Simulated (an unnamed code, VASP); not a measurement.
One calculation of BiS2, two programs

```
CELL_PARAMETERS angstrom
4.51092 0.00000 0.00000
0.00000 4.51092 0.00000
0.00000 0.00000 8.73156
ATOMIC_POSITIONS crystal
Bi 0.00000 0.00000 0.00000
Bi 0.50000 0.50000 0.50000
S 0.35541 0.35541 0.00000
S 0.64459 0.64459 0.00000
S 0.14459 0.85541 0.50000
S 0.85541 0.14459 0.50000
```

Alike in both runs: task single point; functional PBE; k mesh 4 × 4 × 2; occupations gaussian, width 0.1 eV; no spin polarisation.

|  | VASP | unnamed code |
| --- | --- | --- |
| version | VASP 6.6.1 | unnamed code |
| potentials or method | VASP PAW PBE potentials, release 64 (Bi_d, S), cutoff 500 eV | scalar-relativistic, plane waves, PAW |
| valence electrons in the cell | 54 | 54 |

```csv
,VASP,unnamed code,unnamed code less VASP
gap on the k mesh at the Fermi level (eV),none,none,-
pressure (GPa),21.0,21.6,+0.58
"traceless stress, the component that is largest in VASP (GPa)",-21.29,-21.82,-0.532
rms of the force components (eV/Å),0.409,0.577,+0.1680
```

Atom by atom the forces differ by 0.168 eV/Å (rms over components). A gap of «none» marks a metal or a gap that the smearing closes.

Spin-orbit coupling is off throughout.

Time and hardware:

|  | VASP | unnamed code |
| --- | --- | --- |
| wall time | not given | 5.8 s |
| run on | 1 core | 1 thread |
| processor | Intel Xeon 6975P-C (Granite Rapids) | Intel Xeon at 2.7 GHz |
| launch command | `mpirun -np 1 vasp_std > vasp.out` | `dft run input.yaml --threads 1 --pin off --max-ram 2560MiB --backend cpu --events-out ev --progress --plain --runs-dir out` |

Each run was timed once on a shared host, so it is rough. A time includes anything else that the run computed. The unnamed code was a development build. These times show the scale of the cost.
